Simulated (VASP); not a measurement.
A run of VASP 6.6.1:

INCAR

```
SYSTEM = PbSe2
PREC     = Accurate       ! precision mode
ENCUT    = 520            ! plane-wave cutoff, eV
EDIFF    = 1E-7           ! SCF threshold, eV
ISMEAR   = 0              ! smearing method
SIGMA    = 0.1            ! smearing width, eV
LREAL    = .False.        ! projectors in reciprocal space
LASPH    = .True.         ! aspherical terms in the spheres
NELM     = 100            ! most SCF steps
ALGO     = Normal         ! electronic algorithm
ISIF     = 2              ! what is computed and relaxed
LWAVE    = .False.        ! write WAVECAR
LCHARG   = .False.        ! write CHGCAR
GGA      = PE             ! functional
NBANDS   = 20             ! bands
```

Contents of KPOINTS:

```
Automatic mesh
0
Gamma
  12 12 8
  0 0 0
```

POSCAR

```
PbSe2
1.0
    4.1309078227      0.0000000000      0.0000000000
    0.0000000000      4.1309078227      0.0000000000
    0.0000000000      0.0000000000      5.6815821746
Pb Se
1 2
Direct
    0.0000000000      0.0000000000      0.0000000000
    0.0000000000      0.0000000000      0.5000000000
    0.5000000000      0.5000000000      0.0000000000
```

Potentials or basis: VASP PAW PBE potentials, release 64 (Pb_d, Se).

Run with:

```sh
$ cat potpaw_PBE.64/Pb_d/POTCAR potpaw_PBE.64/Se/POTCAR > POTCAR
$ mpirun -np 1 vasp_std > vasp.out
```

Hardware: 1 thread of Intel(R) Xeon(R) 6975P-C (Granite Rapids) (shared host).

Q: How long does it take, and how much memory?

A: Run time: 78 s on 1 thread of Intel(R) Xeon(R) 6975P-C (Granite Rapids), on a shared host, peak memory 0.38 GiB. Counts: scf iterations 14, k points 140.
